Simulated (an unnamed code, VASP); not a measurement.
# One calculation of OsBr3, two programs

```
Os Br
1.0
     4.89253    0.00000    0.00000
    -2.44627    4.23706    0.00000
     0.00000    0.00000    5.16356
Os Br
1 3
Direct
  0.00000 0.00000 0.00000
  0.00000 0.00000 0.50000
  0.33333 0.66667 0.00000
  0.66667 0.33333 0.00000
```

Alike in both runs: task single point; functional PBE; k mesh 6 × 6 × 4; occupations gaussian, width 0.1 eV; collinear spin.

|  | VASP | unnamed code |
| --- | --- | --- |
| version | VASP 6.6.1 | unnamed code |
| potentials or method | VASP PAW PBE potentials, release 64 (Os, Br) | scalar-relativistic, plane waves, PAW |
| plane-wave cutoff (eV) | 600 | 420 |
| valence electrons in the cell | 29 | 37 |

|  | VASP | unnamed code | unnamed code less VASP |
| --- | --- | --- | --- |
| gap on the k mesh at the Fermi level (eV) | none | none | - |
| pressure (GPa) | -1.0 | -1.1 | -0.07 |
| traceless stress, the component that is largest in VASP (GPa) | -3.69 | -3.64 | +0.053 |
| net moment per atom (μB) | 0.05 | 0.06 | +0.008 |
| size of the moment on the site where the two differ most (μB) | 0.03 | 0.03 | +0.002 |

Site moments also hang on the region over which each program counts them. A gap of «none» marks a metal or a gap that the smearing closes. VASP's potentials hold 29 valence electrons a cell and the unnamed code's 37, so a difference there can come from the potentials and not from the codes.

Neither program's run includes spin-orbit coupling.

How long it took:

|  | VASP | unnamed code |
| --- | --- | --- |
| wall time | not given | 11 s |
| run on | 1 core | 1 thread |
| processor | Intel Xeon Platinum 8259CL (Skylake/Cascade Lake) | Arm Neoverse V2 |
| launch command | `mpirun -np 1 vasp_std > vasp.out` | `dft run input.yaml --threads 1 --pin off --max-ram 2560MiB --backend cpu --events-out ev --progress --plain --runs-dir out` |

Each time is that of a single run on a host shared with other jobs, which can slow it. A time includes anything else that the run computed. The unnamed code was a development build. These times show the scale of the cost.
